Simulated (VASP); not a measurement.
Runs of VASP 6.6.1 on NbC. The structure is that of space group Fm-3m (No. 225), or close to it. The cells are those of the table. 

| task | level | cell | k mesh | cutoff (eV) | smearing | gap on the mesh (eV) | pressure (GPa) |
| --- | --- | --- | --- | --- | --- | --- | --- |
| single point | RPBE | a = 3.188 Å, angles 60.0°, 2 atoms | 4 × 4 × 4 | 600 | gaussian 0.1 eV | none | 0.0 |
| single point | revPBE | a = 3.310 Å, angles 60.0°, 2 atoms | 4 × 4 × 4 | 600 | gaussian 0.1 eV | none | (a) |
| single point | PBE | a = 3.188 Å, angles 60.0°, 2 atoms | 6 × 6 × 6 | 600 | gaussian 0.1 eV | none | -5.3 |
| single point | PBE+D3(BJ) | a = 3.188 Å, angles 60.0°, 2 atoms | 2 × 2 × 2, shifted | 600 | tetrahedron | none | -7.2 |

Alike in all rows: potentials or basis VASP PAW PBE potentials, release 64 (Nb_sv, C); no spin polarisation.

Task: Estimate the missing entries.

Result: (a) -26.2.

Caveats: all runs use coarse meshes; the PAW data sets were made with another functional, which shifts forces and pressure a little (some runs); pairwise dispersion overbinds metals, which lowers pressure and volume (some runs).

A k mesh can miss the band edges, and the runs leave out spin-orbit coupling on Nb.

A gap of «none» marks levels without a gap at the run's occupations.

Wall time of the runs with 2 atoms in the input: RPBE single point, 11 s; PBE+D3(BJ) single point, 12 s; revPBE single point, 12 s; PBE single point, 14 s. They ran on one MPI rank of Intel Xeon Platinum 8375C (Ice Lake). Launch command: `mpirun -np 1 vasp_std > vasp.out`. Each time covers all that its run computed. The hosts were shared with other jobs, which can slow a run.
